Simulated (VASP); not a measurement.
# Ge in VASP: further runs

Ge is run at these levels: PBEsol; tasks: single point, electric field gradients.

Everything below comes from runs of VASP 6.6.1. Logs are shortened: lines on timing, memory, paths and dates and some standing lists are left out, and cuts for length are marked.

**1. The cell of the first run**

It takes space group Fd-3m (No. 227, cubic). Conventional cell: a = 5.658 Å, b = 5.658 Å, c = 5.658 Å, α = 90.00°, β = 90.00°, γ = 90.00°. Within 3.2 Å of Ge (site symmetry -43m) lie 4 Ge at 2.45 Å.

**2. Single point, PBEsol**

File POSCAR:

```
Ge
1.0
    0.0000000000      2.8287700000      2.8287700000
    2.8287700000      0.0000000000      2.8287700000
    2.8287700000      2.8287700000      0.0000000000
Ge
2
Direct
    0.5000000000      0.5000000000      0.5000000000
    0.7500000000      0.7500000000      0.7500000000
```

File INCAR.step1:

```
SYSTEM = Ge
PREC = Accurate ; ENCUT = 520
EDIFF = 1E-6 ; ISMEAR = -1
SIGMA = 0.05 ; LREAL = .FALSE.
LASPH = .TRUE. ; NELM = 60
ALGO = Normal ; ISIF = 2
LWAVE = .FALSE. ; LCHARG = .TRUE.
GGA = PS ; NBANDS = 21
```

File KPOINTS.step1:

```
Automatic mesh
0
G
  11 11 11
  0 0 0
```

File INCAR.step2:

```
SYSTEM = Ge
PREC = Accurate ; ENCUT = 520
EDIFF = 1E-6 ; ISMEAR = -5
SIGMA = 0.05 ; LREAL = .FALSE.
LASPH = .TRUE. ; NELM = 60
ALGO = Normal ; ISIF = 2
LWAVE = .FALSE. ; LCHARG = .FALSE.
GGA = PS ; LORBIT = 11
NEDOS = 1001 ; ICHARG = 11
```

File KPOINTS.step2:

```
Automatic mesh
0
G
  17 17 17
  0 0 0
```

Potentials or basis: VASP PAW PBE potentials, release 64 (Ge_d).

Command:

```console
$ cat potpaw_PBE.64/Ge_d/POTCAR > POTCAR
$ cp INCAR.step1 INCAR
$ cp KPOINTS.step1 KPOINTS
$ mpirun -np 1 vasp_std > vasp.out
$ cp INCAR.step2 INCAR
$ cp KPOINTS.step2 KPOINTS
$ mpirun -np 1 vasp_std > vasp.out
```

OUTCAR:

```text
SYSTEM = Ge
   PREC = Accurate
   ENCUT = 520
   EDIFF = 1E-6
   ISMEAR = -5
   LREAL = .FALSE.
   LASPH = .TRUE.
   NELM = 60
   ISIF = 2
   GGA = PS
   LORBIT = 11
   ICHARG = 11

 ion  position               nearest neighbor table
   1  0.500  0.500  0.500-   2 2.45   2 2.45   2 2.45   2 2.45
   2  0.750  0.750  0.750-   1 2.45   1 2.45   1 2.45   1 2.45

  LATTYP: Found a face centered cubic cell.
 ALAT       =     5.6575400000

  Lattice vectors:

 A1 = (   0.0000000000,   2.8287700000,   2.8287700000)
 A2 = (   2.8287700000,   0.0000000000,   2.8287700000)
 A3 = (   2.8287700000,   2.8287700000,   0.0000000000)

Analysis of symmetry for initial positions (statically):
=====================================================================
 Subroutine PRICEL returns:
 Original cell was already a primitive cell.

 Routine SETGRP: Setting up the symmetry group for a
 face centered cubic supercell.

 Subroutine GETGRP returns: Found 48 space group operations
 (whereof 24 operations were pure point group operations)
 out of a pool of 48 trial point group operations.

The static configuration has the point symmetry T_d .
 The point group associated with its full space group is O_h .

Analysis of symmetry for dynamics (positions and initial velocities):
=====================================================================
 Subroutine PRICEL returns:
 Original cell was already a primitive cell.

 Routine SETGRP: Setting up the symmetry group for a
 face centered cubic supercell.

 Subroutine GETGRP returns: Found 48 space group operations
 (whereof 24 operations were pure point group operations)
 out of a pool of 48 trial point group operations.

The dynamic configuration has the point symmetry T_d .
 The point group associated with its full space group is O_h .

 Subroutine INISYM returns: Found 48 space group operations
 (whereof 24 operations are pure point group operations),
 and found     1 'primitive' translations

----------------------------------------------------------------------------------------

                                     Primitive cell

  volume of cell :      45.2713

  direct lattice vectors                    reciprocal lattice vectors
     0.000000000  2.828770000  2.828770000    -0.176755268  0.176755268  0.176755268
     2.828770000  0.000000000  2.828770000     0.176755268 -0.176755268  0.176755268
     2.828770000  2.828770000  0.000000000     0.176755268  0.176755268 -0.176755268

  length of vectors
     4.000484899  4.000484899  4.000484899     0.306149105  0.306149105  0.306149105

  position of ions in fractional coordinates (direct lattice)
     0.500000000  0.500000000  0.500000000
     0.750000000  0.750000000  0.750000000

  ion indices of the primitive-cell ions
   primitive index   ion index
                 1           1
                 2           2

----------------------------------------------------------------------------------------

 KPOINTS: Automatic mesh

Automatic generation of k-mesh.
 Grid dimensions read from file:
 generate k-points for:   17   17   17

 Generating k-lattice:

  Cartesian coordinates                     Fractional coordinates (reciprocal lattice)
    -0.010397369  0.010397369  0.010397369     0.058823529  0.000000000  0.000000000
     0.010397369 -0.010397369  0.010397369     0.000000000  0.058823529  0.000000000
     0.010397369  0.010397369 -0.010397369     0.000000000  0.000000000  0.058823529

  Length of vectors
     0.018008771  0.018008771  0.018008771

  Shift w.r.t. Gamma in fractional coordinates (k-lattice)
     0.000000000  0.000000000  0.000000000

 TETIRR: Found    693 inequivalent tetrahedra from    29478

 Subroutine IBZKPT returns following result:
 ===========================================

 Found    165 irreducible k-points:

 Following reciprocal coordinates:
            Coordinates               Weight
  0.000000  0.000000  0.000000      1.000000
  0.058824  0.000000  0.000000      8.000000
  0.117647  0.000000  0.000000      8.000000
  0.176471  0.000000  0.000000      8.000000
  0.235294  0.000000  0.000000      8.000000
  0.294118  0.000000  0.000000      8.000000
[... 16 lines left out ...]
 -0.176471  0.058824  0.000000     24.000000
 -0.117647  0.058824  0.000000     24.000000
 [... further k-points ...]
   k-points           NKPTS =    165   k-points in BZ     NKDIM =    165   number of bands    NBANDS=     18
   number of dos      NEDOS =   1001   number of ions     NIONS =      2
   total plane-waves  NPLWV =  27000
   dimension x,y,z NGX =    30 NGY =   30 NGZ =   30
   dimension x,y,z NGXF=    60 NGYF=   60 NGZF=   60
   ions per type =               2
   NGX,Y,Z   is equivalent  to a cutoff of  12.47, 12.47, 12.47 a.u.
   NGXF,Y,Z  is equivalent  to a cutoff of  24.93, 24.93, 24.93 a.u.
 SYSTEM =  Ge
   PREC   = accura    normal or accurate (medium, high low for compatibility)
   ISTART =      0    job   : 0-new  1-cont  2-samecut
   ICHARG =     11    charge: 1-file 2-atom 10-const
   ISPIN  =      1    spin polarized calculation?
   LNONCOLLINEAR =      F non collinear calculations
   LSORBIT =      F    spin-orbit coupling
   LASPH  =      T    aspherical Exc in radial PAW
   ENCUT  =  520.0 eV  38.22 Ry    6.18 a.u.   7.44  7.44  7.44*2*pi/ulx,y,z
   NELM   =     60;   NELMIN=  2; NELMDL=  0     # of ELM steps
   EDIFF  = 0.1E-05   stopping-criterion for ELM
   LREAL  =      F    real-space projection
   EDIFFG = 0.1E-04   stopping-criterion for IOM
   NSW    =      0    number of steps for IOM
   IBRION =     -1    ionic relax: 0-MD 1-quasi-New 2-CG
   NFREE  =      0    steps in history (QN), initial steepest desc. (CG)
   ISIF   =      2    stress and relaxation
   ISYM   =      2    0-nonsym 1-usesym 2-fastsym
   POTIM  = 0.5000    time-step for ionic-motion
   TEBEG  =    0.0;   TEEND  =   0.0 temperature during run
   PSTRESS=    0.0 pullay stress
   NELECT =      28.0000    total number of electrons
   NUPDOWN=      -1.0000    fix difference up-down
   EMIN   =  10.00;   EMAX   =-10.00  energy-range for DOS
   EFERMI =   0.00;   METHOD = LEGACY
   ISMEAR =    -5;   SIGMA  =   0.05  broadening in eV -4-tet -1-fermi 0-gaus
   EFERMI_NEDOS =   21; number of points for ismear=-14 and -15
   IALGO  =     38    algorithm
   IMIX   =      4    mixing-type and parameters
     AMIX     =   0.40;   BMIX     =  1.00
     AMIX_MAG =   1.60;   BMIX_MAG =  1.00
  volume/ion in A,a.u.               =      22.64       152.75
  Fermi-wavevector in a.u.,A,eV,Ry     =   1.394825  2.635838 26.470653  1.945538
  Thomas-Fermi vector in A             =   2.518337
   LORBIT       =     11    0 simple, 1 ext, 2 COOP (PROOUT), +10 PAW based schemes
   GGA     = PS    functional components
   LHFCALC =     F    Hartree Fock is set to
   AEXX    =    0.0000 exact exchange contribution
   IVDW    =     0    specifies the selected vdW correction
   LEPSILON=     F    determine dielectric tensor
   LRPA    =     F    only Hartree local field effects (RPA)
 non-spin polarized calculation
 Fermi weights with tetrahedron method with Bloechl corrections
  energy-cutoff  :      520.00
  volume of cell :       45.27
 maximum number of plane-waves:      1243
 NGX is ok and might be reduce to    30

 number of electron      28.0000022 magnetization

 Free energy of the ion-electron system (eV)
  ---------------------------------------------------
  ext. energy  EPLUGINS =         0.00000000
  ---------------------------------------------------
  free energy    TOTEN  =        -9.87958667 eV

  energy without entropy =       -9.87958667  energy(sigma->0) =       -9.87958667

 E-fermi :   4.8600     XC(G=0): -10.1293

 val. band max:        4.8568297403   @ k =   0.0000   0.0000   0.0000
 cond. band min:       4.8575063031   @ k =   0.0000   0.0000   0.0000
 fundamental gap:      0.0006765628
 Fermi energy:         4.8599715459

 k-point     1 :       0.0000    0.0000    0.0000
  band No.  band energies     occupation
      1     -19.9007      2.00000
      2     -19.9007      2.00000
      3     -19.9007      2.00000
      4     -19.8634      2.00000
      5     -19.8634      2.00000
      6     -19.6519      2.00000
[... 10 lines left out ...]
     17       7.3999      0.00000
     18       7.3999      0.00000

 k-point     2 :       0.0588    0.0000    0.0000
  band No.  band energies     occupation
      1     -19.9030      2.00000
      2     -19.9030      2.00000
      3     -19.9001      2.00000
      4     -19.8603      2.00000
      5     -19.8603      2.00000
      6     -19.6557      2.00000
[... 10 lines left out ...]
     17       7.5171      0.00000
     18       7.5737      0.00000

 k-point     3 :       0.1176    0.0000    0.0000
  band No.  band energies     occupation
      1     -19.9080      2.00000
      2     -19.9080      2.00000
      3     -19.8984      2.00000
      4     -19.8531      2.00000
      5     -19.8531      2.00000
      6     -19.6626      2.00000
[... 10 lines left out ...]
     17       7.8071      0.00000
     18       8.2072      0.00000

 k-point     4 :       0.1765    0.0000    0.0000
  band No.  band energies     occupation
      1     -19.9134      2.00000
      2     -19.9134      2.00000
      3     -19.8958      2.00000
      4     -19.8445      2.00000
      5     -19.8445      2.00000
      6     -19.6697      2.00000
[... 10 lines left out ...]
     17       8.1479      0.00000
     18       9.1413      0.00000

 k-point     5 :       0.2353    0.0000    0.0000
  band No.  band energies     occupation
      1     -19.9179      2.00000
      2     -19.9179      2.00000
      3     -19.8927      2.00000
      4     -19.8365      2.00000
      5     -19.8365      2.00000
      6     -19.6759      2.00000
[... 10 lines left out ...]
     17       8.4271      0.00000
     18      10.1720      0.00000

 k-point     6 :       0.2941    0.0000    0.0000
  band No.  band energies     occupation
      1     -19.9212      2.00000
      2     -19.9212      2.00000
      3     -19.8895      2.00000
      4     -19.8300      2.00000
      5     -19.8300      2.00000
      6     -19.6805      2.00000
[... 10 lines left out ...]
     17       8.5806      0.00000
     18      11.2221      0.00000

 k-point     7 :       0.3529    0.0000    0.0000
  band No.  band energies     occupation
      1     -19.9234      2.00000
      2     -19.9234      2.00000
      3     -19.8865      2.00000
      4     -19.8254      2.00000
      5     -19.8254      2.00000
      6     -19.6835      2.00000
[... 10 lines left out ...]
     17       8.6203      0.00000
     18      11.9535      0.00000

 k-point     8 :       0.4118    0.0000    0.0000
  band No.  band energies     occupation
      1     -19.9246      2.00000
      2     -19.9246      2.00000
      3     -19.8842      2.00000
      4     -19.8226      2.00000
      5     -19.8226      2.00000
      6     -19.6851      2.00000
[... 10 lines left out ...]
     17       8.6035      0.00000
     18      11.9204      0.00000
[... 229 lines left out ...]
     17       8.6554      0.00000
     18      12.0598      0.00000

 k-point    20 :      -0.3529    0.0588    0.0000
  band No.  band energies     occupation
      1     -19.9264      2.00000
      2     -19.9254      2.00000
      3     -19.8819      2.00000
      4     -19.8260      2.00000
      5     -19.8186      2.00000
      6     -19.6914      2.00000
[... 10 lines left out ...]
     17       8.6797      0.00000
     18      11.9429      0.00000

 k-point    21 :      -0.2941    0.0588    0.0000
  band No.  band energies     occupation
      1     -19.9250      2.00000
      2     -19.9224      2.00000
      3     -19.8857      2.00000
      4     -19.8307      2.00000
      5     -19.8220      2.00000
      6     -19.6899      2.00000
[... 10 lines left out ...]
     17       8.7312      0.00000
     18      11.2910      0.00000

 k-point    22 :      -0.2353    0.0588    0.0000
  band No.  band energies     occupation
      1     -19.9224      2.00000
      2     -19.9183      2.00000
      3     -19.8902      2.00000
      4     -19.8366      2.00000
      5     -19.8280      2.00000
      6     -19.6860      2.00000
[... 10 lines left out ...]
     17       8.6444      0.00000
     18      10.4321      0.00000

 k-point    23 :      -0.1765    0.0588    0.0000
  band No.  band energies     occupation
      1     -19.9184      2.00000
      2     -19.9134      2.00000
      3     -19.8945      2.00000
      4     -19.8437      2.00000
      5     -19.8361      2.00000
      6     -19.6800      2.00000
[... 10 lines left out ...]
     17       8.3400      0.00000
     18       9.6157      0.00000

 k-point    24 :      -0.1176    0.0588    0.0000
  band No.  band energies     occupation
      1     -19.9132      2.00000
      2     -19.9079      2.00000
      3     -19.8982      2.00000
      4     -19.8512      2.00000
      5     -19.8452      2.00000
      6     -19.6724      2.00000
[... 10 lines left out ...]
     17       7.8924      0.00000
     18       8.8449      0.00000

 [... further k-points ...]

------------------------ aborting loop because EDIFF is reached ----------------------------------------

  FORCE on cell =-STRESS in cart. coord.  units (eV):
  Direction    XX          YY          ZZ          XY          YZ          ZX
  --------------------------------------------------------------------------------------
  -------------------------------------------------------------------------------------
  Total        0.1739966      0.1739966      0.1739966      0.0000000      0.0000000     -0.0000000
  in kB        6.1578390      6.1578390      6.1578390      0.0000000      0.0000000     -0.0000000
  external PRESSURE =       6.1578390 kB  Pullay stress =       0.0000000 kB

 VOLUME and BASIS-vectors are now :
 -----------------------------------------------------------------------------
  energy-cutoff  :      520.00
  volume of cell :       45.27
      direct lattice vectors                 reciprocal lattice vectors
     0.000000000  2.828770000  2.828770000    -0.176755268  0.176755268  0.176755268
     2.828770000  0.000000000  2.828770000     0.176755268 -0.176755268  0.176755268
     2.828770000  2.828770000  0.000000000     0.176755268  0.176755268 -0.176755268

 POSITION                                       TOTAL-FORCE (eV/Angst)
 -----------------------------------------------------------------------------------
      2.82877      2.82877      2.82877        -0.000000     -0.000000     -0.000000
      4.24315      4.24315      4.24315         0.000000      0.000000      0.000000
 -----------------------------------------------------------------------------------
    total drift:                                0.000000     -0.000000     -0.000000

  FREE ENERGIE OF THE ION-ELECTRON SYSTEM (eV)
  ---------------------------------------------------
  free  energy   TOTEN  =        -9.8795866734 eV

  energy  without entropy=       -9.8795866734  energy(sigma->0) =       -9.87958667

 total charge

# of ion       s       p       d       tot
------------------------------------------
    1        1.129   1.259  10.024  12.412
    2        1.129   1.259  10.024  12.412
--------------------------------------------------
tot          2.257   2.518  20.049  24.824
```

It took 1.8 min on 1 thread of Intel Xeon Platinum 8259CL at 2.50GHz (Skylake/Cascade Lake), shared host; peak memory 0.23 GiB.

What came out:

- Valence electrons inside the program's atomic spheres: Ge 12.41

Caveat: the PAW data sets were made with another functional, which shifts forces and pressure a little; tetrahedron occupations give inexact forces and stress in metals.

(Continued in part 2 of 2.)
